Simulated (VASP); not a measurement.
# MgO (Fm-3m) in VASP: further runs

Runs on MgO. Level: PBE. Tasks: single point, relaxation of cell and atoms.

Program: VASP 6.6.1. These are calculated values, not measurements. Logs are shortened: lines on timing, memory, paths and dates and some standing lists are left out, and cuts for length are marked.

**1. The cell of the first run**

The structure is cubic, space group Fm-3m (No. 225). The conventional cell has a = 4.337 Å, b = 4.337 Å, c = 4.337 Å, α = 90.00°, β = 90.00°, γ = 90.00°. Within 2.9 Å of Mg (site symmetry m-3m) lie 6 O at 2.17 Å. O (site symmetry m-3m) has 6 Mg at 2.17 Å within 2.9 Å.

**2. Single point, PBE (10.20 Å³/atom)**

INCAR reads:

```
ALGO     = Normal         # electronic algorithm
EDIFF    = 1E-6           # SCF threshold, eV
ENCUT    = 840            # plane-wave cutoff, eV
GGA      = PE             # functional
GGA_COMPAT= False        
ISIF     = 2              # what is computed and relaxed
ISMEAR   = 0              # smearing method
LASPH    = True           # aspherical terms in the spheres
LCHARG   = False          # write CHGCAR
LREAL    = False          # projectors in reciprocal space
LWAVE    = False          # write WAVECAR
NBANDS   = 15             # bands
NELM     = 120            # most SCF steps
PREC     = Accurate       # precision mode
SIGMA    = 0.02           # smearing width, eV
```

KPOINTS reads:

```
k-points
0
Gamma
  10 10 10
```

POSCAR reads:

```
MgO
1.0
    0.0000000000      2.1687162618      2.1687162618
    2.1687162618      0.0000000000      2.1687162618
    2.1687162618      2.1687162618      0.0000000000
Mg O
1 1
Direct
    0.0000000000      0.0000000000      0.0000000000
    0.5000000000      0.5000000000      0.5000000000
```

Potentials or basis: VASP PAW PBE potentials, release 64 (Mg_sv, O).

Run with:

```bash
> cat potpaw_PBE.64/Mg_sv/POTCAR potpaw_PBE.64/O/POTCAR > POTCAR
> mpirun -np 1 vasp_std > vasp.out
```

OUTCAR:

```text
EDIFF = 1E-6
   ENCUT = 840
   GGA = PE
   ISIF = 2
   ISMEAR = 0
   LASPH = True
   LREAL = False
   NELM = 120
   PREC = Accurate

 ion  position               nearest neighbor table
   1  0.000  0.000  0.000-
   2  0.500  0.500  0.500-

  LATTYP: Found a face centered cubic cell.
 ALAT       =     4.3374325236

  Lattice vectors:

 A1 = (   0.0000000000,   2.1687162618,   2.1687162618)
 A2 = (   2.1687162618,   0.0000000000,   2.1687162618)
 A3 = (   2.1687162618,   2.1687162618,   0.0000000000)

Analysis of symmetry for initial positions (statically):
=====================================================================
 Subroutine PRICEL returns:
 Original cell was already a primitive cell.

 Routine SETGRP: Setting up the symmetry group for a
 face centered cubic supercell.

 Subroutine GETGRP returns: Found 48 space group operations
 (whereof 48 operations were pure point group operations)
 out of a pool of 48 trial point group operations.

The static configuration has the point symmetry O_h .

Analysis of symmetry for dynamics (positions and initial velocities):
=====================================================================
 Subroutine PRICEL returns:
 Original cell was already a primitive cell.

 Routine SETGRP: Setting up the symmetry group for a
 face centered cubic supercell.

 Subroutine GETGRP returns: Found 48 space group operations
 (whereof 48 operations were pure point group operations)
 out of a pool of 48 trial point group operations.

The dynamic configuration has the point symmetry O_h .

 Subroutine INISYM returns: Found 48 space group operations
 (whereof 48 operations are pure point group operations),
 and found     1 'primitive' translations

----------------------------------------------------------------------------------------

                                     Primitive cell

  volume of cell :      20.4004

  direct lattice vectors                    reciprocal lattice vectors
     0.000000000  2.168716262  2.168716262    -0.230551137  0.230551137  0.230551137
     2.168716262  0.000000000  2.168716262     0.230551137 -0.230551137  0.230551137
     2.168716262  2.168716262  0.000000000     0.230551137  0.230551137 -0.230551137

  length of vectors
     3.067027950  3.067027950  3.067027950     0.399326283  0.399326283  0.399326283

  position of ions in fractional coordinates (direct lattice)
[... 82 lines left out ...]
   NSW    =      0    number of steps for IOM
   IBRION =     -1    ionic relax: 0-MD 1-quasi-New 2-CG
   NFREE  =      0    steps in history (QN), initial steepest desc. (CG)
   ISIF   =      2    stress and relaxation
   ISYM   =      2    0-nonsym 1-usesym 2-fastsym
   POTIM  = 0.5000    time-step for ionic-motion
   TEBEG  =    0.0;   TEEND  =   0.0 temperature during run
   PSTRESS=    0.0 pullay stress
   NELECT =      16.0000    total number of electrons
   NUPDOWN=      -1.0000    fix difference up-down
   EMIN   =  10.00;   EMAX   =-10.00  energy-range for DOS
   EFERMI =   0.00;   METHOD = LEGACY
   ISMEAR =     0;   SIGMA  =   0.02  broadening in eV -4-tet -1-fermi 0-gaus
   EFERMI_NEDOS =   21; number of points for ismear=-14 and -15
   IALGO  =     38    algorithm
   IMIX   =      4    mixing-type and parameters
     AMIX     =   0.40;   BMIX     =  1.00
     AMIX_MAG =   1.60;   BMIX_MAG =  1.00
  volume/ion in A,a.u.               =      10.20        68.83
  Fermi-wavevector in a.u.,A,eV,Ry     =   1.509740  2.852994 31.011951  2.279314
  Thomas-Fermi vector in A             =   2.620022
   LORBIT       =      0    0 simple, 1 ext, 2 COOP (PROOUT), +10 PAW based schemes
   GGA     = PE    functional components
   LHFCALC =     F    Hartree Fock is set to
   AEXX    =    0.0000 exact exchange contribution
   IVDW    =     0    specifies the selected vdW correction
   LEPSILON=     F    determine dielectric tensor
   LRPA    =     F    only Hartree local field effects (RPA)
 non-spin polarized calculation
 Gauss-broadening in eV      SIGMA  =   0.02
  energy-cutoff  :      840.00
  volume of cell :       20.40
 maximum number of plane-waves:      1158
 NGX is ok and might be reduce to    30

 number of electron      16.0000005 magnetization

 Free energy of the ion-electron system (eV)
  ---------------------------------------------------
  ext. energy  EPLUGINS =         0.00000000
  ---------------------------------------------------
  free energy    TOTEN  =       -11.85910656 eV

  energy without entropy =      -11.85910656  energy(sigma->0) =      -11.85910656

 E-fermi :   2.4203     XC(G=0): -10.9565

 val. band max:        2.3125960220   @ k =   0.0000   0.0000   0.0000
 cond. band min:       6.2446765597   @ k =   0.0000   0.0000   0.0000
 fundamental gap:      3.9320805377
 Fermi energy:         2.4203314755

 k-point     1 :       0.0000    0.0000    0.0000
  band No.  band energies     occupation
      1     -70.2732      2.00000
      2     -37.0070      2.00000
      3     -37.0070      2.00000
      4     -37.0070      2.00000
      5     -14.5126      2.00000
      6       2.3126      2.00000
      7       2.3126      2.00000
      8       2.3126      2.00000
      9       6.2447      0.00000
     10      17.6158      0.00000
     11      17.6158      0.00000
     12      17.6158      0.00000
     13      21.3031      0.00000
     14      22.9862      0.00000
[... 401 lines left out ...]
      2     -37.0495      2.00000
      3     -37.0243      2.00000
      4     -37.0226      2.00000
      5     -13.4638      2.00000
      6      -0.9718      2.00000
      7       1.1376      2.00000
      8       1.3344      2.00000
      9      11.0376      0.00000
     10      12.2324      0.00000
     11      15.0259      0.00000
     12      19.3787      0.00000
     13      19.5706      0.00000
     14      26.1368      0.00000
     15      27.5927      0.00000

 [... further k-points ...]
[... 5 lines left out ...]
  --------------------------------------------------------------------------------------
  -------------------------------------------------------------------------------------
  Total       -0.9883753     -0.9883753     -0.9883753     -0.0000000      0.0000000      0.0000000
  in kB      -77.6236825    -77.6236825    -77.6236825     -0.0000000      0.0000000      0.0000000
  external PRESSURE =     -77.6236825 kB  Pullay stress =       0.0000000 kB

 VOLUME and BASIS-vectors are now :
 -----------------------------------------------------------------------------
  energy-cutoff  :      840.00
  volume of cell :       20.40
      direct lattice vectors                 reciprocal lattice vectors
     0.000000000  2.168716262  2.168716262    -0.230551137  0.230551137  0.230551137
     2.168716262  0.000000000  2.168716262     0.230551137 -0.230551137  0.230551137
     2.168716262  2.168716262  0.000000000     0.230551137  0.230551137 -0.230551137

 POSITION                                       TOTAL-FORCE (eV/Angst)
 -----------------------------------------------------------------------------------
      0.00000      0.00000      0.00000         0.000000      0.000000      0.000000
      2.16872      2.16872      2.16872        -0.000000     -0.000000     -0.000000
 -----------------------------------------------------------------------------------
    total drift:                                0.000000      0.000000      0.000000

  FREE ENERGIE OF THE ION-ELECTRON SYSTEM (eV)
  ---------------------------------------------------
  free  energy   TOTEN  =       -11.8591065567 eV

  energy  without entropy=      -11.8591065567  energy(sigma->0) =      -11.85910656
```

It took 23 s on 1 thread of AMD EPYC 7R13 (Zen 3), shared host; peak memory 0.15 GiB.

What came out:

```yaml
Free_energy: -11.8591 eV
Pressure: -7.8 GPa
Band_gap_on_the_k_mesh: 3.93 eV
```

Caveat: the cell stands under tension.

**3. Single point, PBE**

This run uses another cell than the first one, of 9.62 Å³/atom.

INCAR reads:

```
SYSTEM = MgO
  PREC = Accurate
  ENCUT = 600
  EDIFF = 1E-6
  ISMEAR = 0
  SIGMA = 0.01
  LREAL = .False.
  LASPH = .True.
  NELM = 120
  ALGO = Normal
  ISIF = 2
  LWAVE = .False.
  LCHARG = .False.
  GGA = PE
  NBANDS = 11
  GGA_COMPAT = .False.
```

KPOINTS reads:

```
regular mesh
0
Gamma
  12 12 12
  0 0 0
```

POSCAR reads:

```
MgO
1.0
    0.0000000000      2.1269997920      2.1269997920
    2.1269997920      0.0000000000      2.1269997920
    2.1269997920      2.1269997920      0.0000000000
Mg O
1 1
Direct
    0.0000000000      0.0000000000      0.0000000000
    0.5000000000      0.5000000000      0.5000000000
```

Potentials or basis: VASP PAW PBE potentials, release 64 (Mg, O).

Run with:

```bash
> cat potpaw_PBE.64/Mg/POTCAR potpaw_PBE.64/O/POTCAR > POTCAR
> mpirun -np 1 vasp_std > vasp.out
```

OUTCAR:

```text
SYSTEM = MgO
   PREC = Accurate
   ENCUT = 600
   EDIFF = 1E-6
   ISMEAR = 0
   LREAL = .False.
   LASPH = .True.
   NELM = 120
   ISIF = 2
   GGA = PE

 ion  position               nearest neighbor table
   1  0.000  0.000  0.000-   2 2.13   2 2.13   2 2.13   2 2.13   2 2.13   2 2.13
   2  0.500  0.500  0.500-   1 2.13   1 2.13   1 2.13   1 2.13   1 2.13   1 2.13

  LATTYP: Found a face centered cubic cell.
 ALAT       =     4.2539995840

  Lattice vectors:

 A1 = (   0.0000000000,   2.1269997920,   2.1269997920)
 A2 = (   2.1269997920,   0.0000000000,   2.1269997920)
[... 522 lines left out ...]

  FORCE on cell =-STRESS in cart. coord.  units (eV):
  Direction    XX          YY          ZZ          XY          YZ          ZX
  --------------------------------------------------------------------------------------
  -------------------------------------------------------------------------------------
  Total       -0.1258248     -0.1258248     -0.1258248      0.0000000     -0.0000000      0.0000000
  in kB      -10.4747730    -10.4747730    -10.4747730      0.0000000     -0.0000000      0.0000000
  external PRESSURE =     -10.4747730 kB  Pullay stress =       0.0000000 kB

 VOLUME and BASIS-vectors are now :
 -----------------------------------------------------------------------------
  energy-cutoff  :      600.00
  volume of cell :       19.25
      direct lattice vectors                 reciprocal lattice vectors
     0.000000000  2.126999792  2.126999792    -0.235072896  0.235072896  0.235072896
     2.126999792  0.000000000  2.126999792     0.235072896 -0.235072896  0.235072896
     2.126999792  2.126999792  0.000000000     0.235072896  0.235072896 -0.235072896

 POSITION                                       TOTAL-FORCE (eV/Angst)
 -----------------------------------------------------------------------------------
      0.00000      0.00000      0.00000        -0.000000     -0.000000      0.000000
      2.12700      2.12700      2.12700         0.000000      0.000000      0.000000
 -----------------------------------------------------------------------------------
    total drift:                               -0.000000     -0.000000      0.000000

  FREE ENERGIE OF THE ION-ELECTRON SYSTEM (eV)
  ---------------------------------------------------
  free  energy   TOTEN  =       -11.9148352850 eV

  energy  without entropy=      -11.9148352850  energy(sigma->0) =      -11.91483528
```

OSZICAR:

```text
N       E                     dE             d eps       ncg     rms          rms(c)
DAV:   1     0.172852175342E+02    0.17285E+02   -0.48978E+03  1784   0.721E+02
DAV:   2    -0.127828869789E+02   -0.30068E+02   -0.29040E+02  1813   0.144E+02
DAV:   3    -0.134677350616E+02   -0.68485E+00   -0.68431E+00  1913   0.195E+01
DAV:   4    -0.134695841511E+02   -0.18491E-02   -0.18491E-02  1731   0.112E+00
DAV:   5    -0.134695901472E+02   -0.59961E-05   -0.59961E-05  1854   0.636E-02    0.719E+00
DAV:   6    -0.119355541001E+02    0.15340E+01   -0.89878E+00  1644   0.164E+01    0.228E+00
DAV:   7    -0.119208877738E+02    0.14666E-01   -0.60219E-02  1737   0.220E+00    0.135E+00
DAV:   8    -0.119152798977E+02    0.56079E-02   -0.30436E-02  1662   0.196E+00    0.250E-01
DAV:   9    -0.119148732860E+02    0.40661E-03   -0.58226E-04  1830   0.170E-01    0.143E-01
DAV:  10    -0.119148345552E+02    0.38731E-04   -0.54182E-04  1746   0.175E-01    0.812E-03
DAV:  11    -0.119148352850E+02   -0.72979E-06   -0.29621E-06  1839   0.143E-02
   1 F= -.11914835E+02 E0= -.11914835E+02  d E =-.736402E-55
```

It took 12 s on 1 thread of Intel Xeon 8481C, shared host; peak memory 0.15 GiB.

Results:

| Quantity | Value |
| --- | --- |
| Free energy | -11.9148 eV |
| Pressure | -1.0 GPa |
| Band gap on the k mesh | 4.44 eV |

A k mesh can miss the band edges.

(Part 1 of 2 ends here.)
